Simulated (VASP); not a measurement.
# Al3Ru2 (P6/mmm) in VASP: single point with PBE

Aim: the single point of Al3Ru2 with PBE.

All numbers are computed with VASP 6.6.1; they aren't measurements. Logs are shortened: lines on timing, memory, paths and dates and some standing lists are left out, and cuts for length are marked.

### 1 The cell of the first run

Symmetry: P6/mmm, No. 191, hexagonal system. The conventional cell has a = 4.009 Å, b = 4.009 Å, c = 5.326 Å, α = 90.00°, β = 90.00°, γ = 120.00°. Al (site symmetry mmm) has 4 Al at 2.00 Å within 2.7 Å. Within 3.1 Å of Ru (site symmetry -6m2) lie 3 Ru at 2.31 Å and 6 Al at 2.90 Å.

### 2 Single point, PBE

INCAR

```
PREC = Accurate
ENCUT = 520
EDIFF = 1E-6
ISMEAR = 0
SIGMA = 0.1
LREAL = False
LASPH = True
NELM = 60
ALGO = Normal
ISIF = 2
LWAVE = False
LCHARG = False
GGA = PE
NBANDS = 26
```

KPOINTS

```
Automatic mesh
0
Gamma
  6 6 4
```

POSCAR

```
Al3Ru2
1.0
    4.0091653000      0.0000000000      0.0000000000
   -2.0045826500      3.4720390000      0.0000000000
    0.0000000000      0.0000000000      5.3255724400
Al Ru
3 2
Direct
    0.5000000000      0.0000000000      0.0000000000
    0.0000000000      0.5000000000      0.0000000000
    0.5000000000      0.5000000000      0.0000000000
    0.3333333300      0.6666666700      0.5000000000
    0.6666666700      0.3333333300      0.5000000000
```

Potentials or basis: VASP PAW PBE potentials, release 64 (Al, Ru_pv).

The run is started by

```console
$ cat potpaw_PBE.64/Al/POTCAR potpaw_PBE.64/Ru_pv/POTCAR > POTCAR
$ mpirun -np 1 vasp_std > vasp.out
```

OUTCAR:

```text
PREC = Accurate
   ENCUT = 520
   EDIFF = 1E-6
   ISMEAR = 0
   LREAL = False
   LASPH = True
   NELM = 60
   ISIF = 2
   GGA = PE

 ion  position               nearest neighbor table
   1  0.500  0.000  0.000-   2 2.00   3 2.00   3 2.00   2 2.00   4 2.90   5 2.90   4 2.90   5 2.90

   2  0.000  0.500  0.000-   3 2.00   3 2.00   1 2.00   1 2.00   4 2.90   5 2.90   4 2.90   5 2.90

   3  0.500  0.500  0.000-   2 2.00   2 2.00   1 2.00   1 2.00   4 2.90   5 2.90   4 2.90   5 2.90

   4  0.333  0.667  0.500-   5 2.31   5 2.31   5 2.31   2 2.90   2 2.90   1 2.90   1 2.90   3 2.90
                             3 2.90
   5  0.667  0.333  0.500-   4 2.31   4 2.31   4 2.31   2 2.90   2 2.90   1 2.90   1 2.90   3 2.90
                             3 2.90

  LATTYP: Found a hexagonal cell.
 ALAT       =     4.0091653000
 C/A-ratio  =     1.3283494297

  Lattice vectors:

 A1 = (   4.0091653000,   0.0000000000,   0.0000000000)
 A2 = (  -2.0045826500,   3.4720390000,   0.0000000000)
 A3 = (   0.0000000000,   0.0000000000,   5.3255724400)

Analysis of symmetry for initial positions (statically):
=====================================================================
 Subroutine PRICEL returns:
 Original cell was already a primitive cell.

 Routine SETGRP: Setting up the symmetry group for a
 hexagonal supercell.

 Subroutine GETGRP returns: Found 24 space group operations
 (whereof 24 operations were pure point group operations)
 out of a pool of 24 trial point group operations.

The static configuration has the point symmetry D_6h.

Analysis of symmetry for dynamics (positions and initial velocities):
=====================================================================
 Subroutine PRICEL returns:
 Original cell was already a primitive cell.

 Routine SETGRP: Setting up the symmetry group for a
 hexagonal supercell.

 Subroutine GETGRP returns: Found 24 space group operations
 (whereof 24 operations were pure point group operations)
 out of a pool of 24 trial point group operations.

The dynamic configuration has the point symmetry D_6h.

 Subroutine INISYM returns: Found 24 space group operations
 (whereof 24 operations are pure point group operations),
 and found     1 'primitive' translations

----------------------------------------------------------------------------------------

                                     Primitive cell

  volume of cell :      74.1319

  direct lattice vectors                    reciprocal lattice vectors
     4.009165300  0.000000000  0.000000000     0.249428478  0.144007599  0.000000000
    -2.004582650  3.472039000  0.000000000     0.000000000  0.288015198  0.000000000
     0.000000000  0.000000000  5.325572440     0.000000000  0.000000000  0.187773242

  length of vectors
     4.009165300  4.009165302  5.325572440     0.288015198  0.288015198  0.187773242

  position of ions in fractional coordinates (direct lattice)
     0.500000000  0.000000000  0.000000000
     0.000000000  0.500000000  0.000000000
     0.500000000  0.500000000  0.000000000
     0.333333330  0.666666670  0.500000000
     0.666666670  0.333333330  0.500000000

  ion indices of the primitive-cell ions
   primitive index   ion index
                 1           1
                 2           2
                 3           3
                 4           4
                 5           5

----------------------------------------------------------------------------------------

 KPOINTS: Automatic mesh

Automatic generation of k-mesh.
 Grid dimensions read from file:
 generate k-points for:    6    6    4

 Generating k-lattice:

  Cartesian coordinates                     Fractional coordinates (reciprocal lattice)
     0.041571413  0.024001266  0.000000000     0.166666667  0.000000000  0.000000000
     0.000000000  0.048002533  0.000000000     0.000000000  0.166666667  0.000000000
     0.000000000  0.000000000  0.046943310     0.000000000  0.000000000  0.250000000

  Length of vectors
     0.048002533  0.048002533  0.046943310

  Shift w.r.t. Gamma in fractional coordinates (k-lattice)
     0.000000000  0.000000000  0.000000000

 Subroutine IBZKPT returns following result:
 ===========================================

 Found     21 irreducible k-points:

 Following reciprocal coordinates:
            Coordinates               Weight
  0.000000  0.000000  0.000000      1.000000
  0.166667  0.000000  0.000000      6.000000
  0.333333  0.000000  0.000000      6.000000
  0.500000  0.000000  0.000000      3.000000
  0.166667  0.166667  0.000000      6.000000
  0.333333  0.166667  0.000000     12.000000
[... 13 lines left out ...]
  0.333333  0.166667  0.500000     12.000000
  0.333333  0.333333  0.500000      2.000000
   k-points           NKPTS =     21   k-points in BZ     NKDIM =     21   number of bands    NBANDS=     26
   number of dos      NEDOS =    301   number of ions     NIONS =      5
   total plane-waves  NPLWV =  36000
   dimension x,y,z NGX =    30 NGY =   30 NGZ =   40
   dimension x,y,z NGXF=    60 NGYF=   60 NGZF=   80
   ions per type =               3   2
   NGX,Y,Z   is equivalent  to a cutoff of  12.44, 12.44, 12.49 a.u.
   NGXF,Y,Z  is equivalent  to a cutoff of  24.88, 24.88, 24.97 a.u.
 SYSTEM =  unknown system
   PREC   = accura    normal or accurate (medium, high low for compatibility)
   ISTART =      0    job   : 0-new  1-cont  2-samecut
   ICHARG =      2    charge: 1-file 2-atom 10-const
   ISPIN  =      1    spin polarized calculation?
   LNONCOLLINEAR =      F non collinear calculations
   LSORBIT =      F    spin-orbit coupling
   LASPH  =      T    aspherical Exc in radial PAW
   ENCUT  =  520.0 eV  38.22 Ry    6.18 a.u.   7.45  7.45  9.90*2*pi/ulx,y,z
   NELM   =     60;   NELMIN=  2; NELMDL= -5     # of ELM steps
   EDIFF  = 0.1E-05   stopping-criterion for ELM
   LREAL  =      F    real-space projection
   EDIFFG = 0.1E-04   stopping-criterion for IOM
   NSW    =      0    number of steps for IOM
   IBRION =     -1    ionic relax: 0-MD 1-quasi-New 2-CG
   NFREE  =      0    steps in history (QN), initial steepest desc. (CG)
   ISIF   =      2    stress and relaxation
   ISYM   =      2    0-nonsym 1-usesym 2-fastsym
   POTIM  = 0.5000    time-step for ionic-motion
   TEBEG  =    0.0;   TEEND  =   0.0 temperature during run
   PSTRESS=    0.0 pullay stress
   NELECT =      37.0000    total number of electrons
   NUPDOWN=      -1.0000    fix difference up-down
   EMIN   =  10.00;   EMAX   =-10.00  energy-range for DOS
   EFERMI =   0.00;   METHOD = LEGACY
   ISMEAR =     0;   SIGMA  =   0.10  broadening in eV -4-tet -1-fermi 0-gaus
   EFERMI_NEDOS =   21; number of points for ismear=-14 and -15
   IALGO  =     38    algorithm
   IMIX   =      4    mixing-type and parameters
     AMIX     =   0.40;   BMIX     =  1.00
     AMIX_MAG =   1.60;   BMIX_MAG =  1.00
  volume/ion in A,a.u.               =      14.83       100.05
  Fermi-wavevector in a.u.,A,eV,Ry     =   1.298595  2.453989 22.944177  1.686349
  Thomas-Fermi vector in A             =   2.429913
   LORBIT       =      0    0 simple, 1 ext, 2 COOP (PROOUT), +10 PAW based schemes
   GGA     = PE    functional components
   LHFCALC =     F    Hartree Fock is set to
   AEXX    =    0.0000 exact exchange contribution
   IVDW    =     0    specifies the selected vdW correction
   LEPSILON=     F    determine dielectric tensor
   LRPA    =     F    only Hartree local field effects (RPA)
 non-spin polarized calculation
 Gauss-broadening in eV      SIGMA  =   0.10
  energy-cutoff  :      520.00
  volume of cell :       74.13
 maximum number of plane-waves:      2018
 NGX is ok and might be reduce to    30
   NGX = 15   NGY = 15   NGZ = 19

 number of electron      37.0000005 magnetization

 Free energy of the ion-electron system (eV)
  ---------------------------------------------------
  ext. energy  EPLUGINS =         0.00000000
  ---------------------------------------------------
  free energy    TOTEN  =       -16.37906712 eV

  energy without entropy =      -16.36572372  energy(sigma->0) =      -16.37239542

 E-fermi :   9.4749     XC(G=0): -11.4911

 val. band max:        9.4681163040   @ k =   0.1667   0.1667   0.5000
 cond. band min:       9.5035762532   @ k =   0.5000   0.0000   0.0000
 fundamental gap:      0.0354599492
 Fermi energy:         9.4748597202

 k-point     1 :       0.0000    0.0000    0.0000
  band No.  band energies     occupation
      1     -34.1838      2.00000
      2     -34.1838      2.00000
      3     -33.5127      2.00000
      4     -33.1385      2.00000
      5     -32.8427      2.00000
      6     -32.8427      2.00000
[... 18 lines left out ...]
     25      11.9252      0.00000
     26      13.6414      0.00000

 k-point     2 :       0.1667    0.0000    0.0000
  band No.  band energies     occupation
      1     -34.2132      2.00000
      2     -34.1198      2.00000
      3     -33.4909      2.00000
      4     -33.1609      2.00000
      5     -32.9094      2.00000
      6     -32.8088      2.00000
[... 18 lines left out ...]
     25      12.8613      0.00000
     26      14.3888      0.00000

 k-point     3 :       0.3333    0.0000    0.0000
  band No.  band energies     occupation
      1     -34.2681      2.00000
      2     -33.9646      2.00000
      3     -33.4345      2.00000
      4     -33.2185      2.00000
      5     -33.0697      2.00000
      6     -32.7446      2.00000
[... 485 lines left out ...]
 k-point    20 :       0.3333    0.1667    0.5000
  band No.  band energies     occupation
      1     -34.3184      2.00000
      2     -33.7973      2.00000
      3     -33.3895      2.00000
      4     -33.2646      2.00000
      5     -33.2407      2.00000
      6     -32.6885      2.00000
[... 18 lines left out ...]
     25      15.7914      0.00000
     26      16.1380      0.00000

 k-point    21 :       0.3333    0.3333    0.5000
  band No.  band energies     occupation
      1     -34.3516      2.00000
      2     -33.5202      2.00000
      3     -33.5202      2.00000
      4     -33.3272      2.00000
      5     -33.3272      2.00000
      6     -32.6517      2.00000
[... 18 lines left out ...]
     25      16.7023      0.00000
     26      17.1100      0.00000

------------------------ aborting loop because EDIFF is reached ----------------------------------------

  FORCE on cell =-STRESS in cart. coord.  units (eV):
  Direction    XX          YY          ZZ          XY          YZ          ZX
  --------------------------------------------------------------------------------------
  -------------------------------------------------------------------------------------
  Total       49.7218842     49.7218843     -6.6503977      0.0000000      0.0000000      0.0000000
  in kB     1074.6160090   1074.6160104   -143.7319582      0.0000000      0.0000000      0.0000000
  external PRESSURE =     668.5000204 kB  Pullay stress =       0.0000000 kB

 VOLUME and BASIS-vectors are now :
 -----------------------------------------------------------------------------
  energy-cutoff  :      520.00
  volume of cell :       74.13
      direct lattice vectors                 reciprocal lattice vectors
     4.009165300  0.000000000  0.000000000     0.249428478  0.144007599  0.000000000
    -2.004582650  3.472039000  0.000000000     0.000000000  0.288015198  0.000000000
     0.000000000  0.000000000  5.325572440     0.000000000  0.000000000  0.187773242

 POSITION                                       TOTAL-FORCE (eV/Angst)
 -----------------------------------------------------------------------------------
      2.00458      0.00000      0.00000         0.000000      0.000000      0.000000
     -1.00229      1.73602      0.00000         0.000000      0.000000      0.000000
      1.00229      1.73602      0.00000         0.000000      0.000000      0.000000
     -0.00000      2.31469      2.66279         0.000000      0.000000      0.000000
      2.00458      1.15735      2.66279        -0.000000      0.000000      0.000000
 -----------------------------------------------------------------------------------
    total drift:                               -0.000000      0.000000      0.000000

  FREE ENERGIE OF THE ION-ELECTRON SYSTEM (eV)
  ---------------------------------------------------
  free  energy   TOTEN  =       -16.3790671201 eV

  energy  without entropy=      -16.3657237186  energy(sigma->0) =      -16.37239542
```

It took 34 s on 1 thread of Intel Xeon Platinum 8488C (Sapphire Rapids), shared host; peak memory 0.19 GiB.

Results:

| Property | Result |
| --- | --- |
| Free energy | -16.3791 eV |
| Pressure | 66.9 GPa |
